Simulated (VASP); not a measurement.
Runs of VASP 6.6.1 on LiSb3. The structure is that of space group Fm-3m (No. 225), or close to it. The cells are those of the table. 

```csv
task,cell,gap on the mesh (eV),pressure (GPa)
single point,"a = 5.236 Å, angles 60.0°, 4 atoms",none,0.5
single point,"a = 5.271 Å, angles 60.0°, 4 atoms",none,(a)
single point,"a = 5.254 Å, angles 60.0°, 4 atoms",none,0.0
relaxation of cell and atoms,"relaxed from a = 5.254 Å, angles 60.0°, 4 atoms",none,0.0
```

Alike in all rows: level PBE; potentials or basis VASP PAW PBE potentials, release 64 (Li_sv, Sb); no spin polarisation; k mesh 4 × 4 × 4; cutoff (eV) 750; smearing fermi-dirac 0.01 eV.

**Question.** Fill in the values left out.

**Answer.** (a) -0.5.

Caveats: all runs use coarse meshes; spin-orbit coupling is left out, which moves the levels of the heavy elements; the relaxation stopped at its first step, so nothing moved (at least some runs).

A k mesh can miss the band edges, and the runs leave out spin-orbit coupling on Sb.

A gap of «none» marks levels without a gap at the run's occupations.

Wall times with 4 atoms in the input: PBE cell relaxation, 15 s; PBE single point (3 runs), 16 to 21 s each. They ran on one MPI rank of various Intel Xeon processors. Launch command: `mpirun -np 1 vasp_std > vasp.out`. Each time covers all that its run computed. The hosts were shared, so the times are rough.
